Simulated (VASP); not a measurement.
## ScSi3: single point with PBE

Crystal: ScSi3.

```xyz
4
Lattice="3.9160 0.0000 0.0000 0.0000 3.9174 0.0000 0.0000 0.0000 4.1891" Properties=species:S:1:pos:R:3 pbc="T T T"
Sc    1.9580    0.0000    0.1891
Si    0.0000    0.0000    2.1857
Si    0.0000    1.9587    3.8187
Si    1.9580    1.9587    2.1848
```

```json
{
 "Program": "VASP 6.6.1",
 "Task": "single point",
 "Functional": "PBE",
 "Potentials or basis": "VASP PAW PBE potentials, release 64 (Sc_sv, Si)",
 "Cutoff": "500 eV",
 "k mesh": "12 × 12 × 12",
 "Occupations": "gaussian, width 0.1 eV",
 "Spin": "no spin polarisation",
 "Dipole correction": "no",
 "Further INCAR settings": "ALGO = Normal; EDIFF = 1e-06; NBANDS = 20"
}
```

| Quantity | Value |
| --- | --- |
| Pressure | 0.1 GPa |
| Largest force | 0.017 eV/Å |
| Band gap on the k mesh | zero (an odd number of electrons rules out a gap without spin polarisation) |

Forces on the atoms (eV/Å):
```
Sc   0.000  0.000 -0.001
Si   0.000  0.000  0.007
Si   0.000  0.000 -0.017
Si   0.000  0.000  0.011
```

Levels at points of the mesh, in eV from the Fermi level:
| k point | band 9 | band 10 | band 11 | band 12 | band 13 | band 14 |
| --- | --- | --- | --- | --- | --- | --- |
| (0.00, 0.00, 0.00) | -3.99 | -3.98 | -0.08 | 0.49 | 0.49 | 1.05 |
| (0.50, 0.00, 0.00) | -3.00 | -2.72 | -1.34 | -0.74 | -0.63 | 1.07 |
| (0.00, 0.50, 0.00) | -3.00 | -2.72 | -1.34 | -0.74 | -0.62 | 1.07 |
| (0.50, 0.50, 0.00) | -2.49 | -2.49 | -2.04 | 0.08 | 1.23 | 1.23 |
| (0.00, 0.00, 0.50) | -3.32 | -2.33 | -0.29 | -0.12 | -0.11 | 0.49 |
| (0.50, 0.00, 0.50) | -2.38 | -1.91 | -0.74 | -0.48 | 1.00 | 1.37 |
| (0.00, 0.50, 0.50) | -2.38 | -1.91 | -0.73 | -0.48 | 1.00 | 1.37 |
| (0.50, 0.50, 0.50) | -5.07 | -4.29 | -4.29 | 0.52 | 2.28 | 2.42 |

Wall time 9.1 min on 1 thread of Intel Xeon 8259CL, with other jobs on the host, peak memory 0.47 GiB.
